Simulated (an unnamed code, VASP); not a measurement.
**Two plane-wave programs on P**

INCAR

```
PREC = Accurate
ENCUT = 500
EDIFF = 1E-6
ISMEAR = 0
SIGMA = 0.1
LREAL = False
LASPH = True
NELM = 120
ALGO = Normal
ISIF = 2
LWAVE = False
LCHARG = True
GGA = PE
LELF = True
LVHAR = True
NBANDS = 8
GGA_COMPAT = False
```

File KPOINTS:

```
regular mesh
0
Gamma
  8 8 8
```

The input POSCAR:

```
P
1.0
    0.0000000000      1.9809827109      1.9809827109
    1.9809827109      0.0000000000      1.9809827109
    1.9809827109      1.9809827109      0.0000000000
P
1
Direct
    0.0000000000      0.0000000000      0.0000000000
```

Input for the unnamed code:

```yaml
crystal:
  lattice:
    - [0.0, 1.9809827109, 1.9809827109]
    - [1.9809827109, 0.0, 1.9809827109]
    - [1.9809827109, 1.9809827109, 0.0]
  atoms:
    - { symbol: P, position: [0.0, 0.0, 0.0] }
basis:
  ecutwfc: 420
kpoints:
  mp_grid: { grid: [8, 8, 8] }
hamiltonian:
  xc: pbe
scf:
  occupations: { method: gaussian, width: 0.1 }
output:
  forces: true
  stress: true
  eigenvalues: true
```

Alike in both runs: task single point; functional PBE; k mesh 8 × 8 × 8; occupations gaussian, width 0.1 eV; no spin polarisation.

|  | VASP | unnamed code |
| --- | --- | --- |
| version | VASP 6.6.1 | unnamed code |
| potentials or method | VASP PAW PBE potentials, release 64 (P) | scalar-relativistic, plane waves, PAW |
| plane-wave cutoff (eV) | 500 | 420 |
| valence electrons in the cell | 5 | 5 |

|  | VASP | unnamed code | unnamed code less VASP |
| --- | --- | --- | --- |
| gap on the k mesh at the Fermi level (eV) | none | none | - |
| pressure (GPa) | -3.8 | -3.7 | +0.14 |

A gap of «none» marks a metal or a gap that the smearing closes.
